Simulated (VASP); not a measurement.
## TiSi2: single point with LDA

Crystal: TiSi2.

```
CELL_PARAMETERS angstrom
-1.42775 1.65469 4.06256
1.42775 -1.65469 4.06256
1.42775 1.65469 -4.06256
ATOMIC_POSITIONS crystal
Ti 0.00000 0.00000 0.00000
Si 0.32489 0.32489 0.00000
Si 0.67511 0.67511 0.00000
```

This cell differs from its parent crystal: atoms shifted along a free coordinate.

| Property | Result |
| --- | --- |
| Program | VASP 6.6.1 |
| Task | single point |
| Functional | LDA |
| Potentials or basis | VASP PAW LDA potentials, release 64 (Ti_sv, Si) |
| Cutoff | 520 eV |
| k mesh | 18 × 18 × 18 |
| Occupations | gaussian, width 0.15 eV |
| Spin | no spin polarisation |

```yaml
Pressure: 9.8 GPa
Largest_force: 0.538 eV/Å
Band_gap_on_the_k_mesh: zero (bands 10 and 11 overlap by 2.49 eV)
```

Forces in eV/Å, atoms in the order of the input:
```
Ti   0.000  0.000  0.000
Si   0.000  0.000  0.538
Si   0.000  0.000 -0.538
```

Stress tensor (GPa, compression positive):
```
 9.43  0.00  0.00
 0.00  8.65  0.00
 0.00  0.00 11.33
```

Levels at points of the mesh, in eV from the Fermi level:
```
           k point  band 6  band 7  band 8  band 9  band 10  band 11  band 12  band 13  band 14  band 15
(0.00, 0.00, 0.00)   -4.91   -3.95   -2.46   -0.71     0.69     2.07     2.68     3.77     4.27     4.44
(0.50, 0.00, 0.00)   -9.72   -4.38   -3.80   -0.79     1.08     2.18     2.93     4.08     4.61     5.70
(0.00, 0.50, 0.00)   -8.53   -3.57   -3.42   -0.96    -0.57     0.96     2.78     3.80     4.74     4.91
(0.50, 0.50, 0.00)   -5.92   -5.52   -4.70   -3.18    -1.43    -0.33     3.03     3.29     3.37     4.02
(0.50, 0.50, 0.50)   -8.94   -1.51   -1.45   -0.59     0.52     2.16     2.55     2.76     4.16     4.43
```

Run time: 22 min on 1 thread of AMD EPYC 7R43 64-Core Processor (Zen 3) (shared host), peak memory 0.57 GiB.

Caveat: the cell differs from its parent crystal (atoms shifted along a free coordinate); the cell stands under pressure.
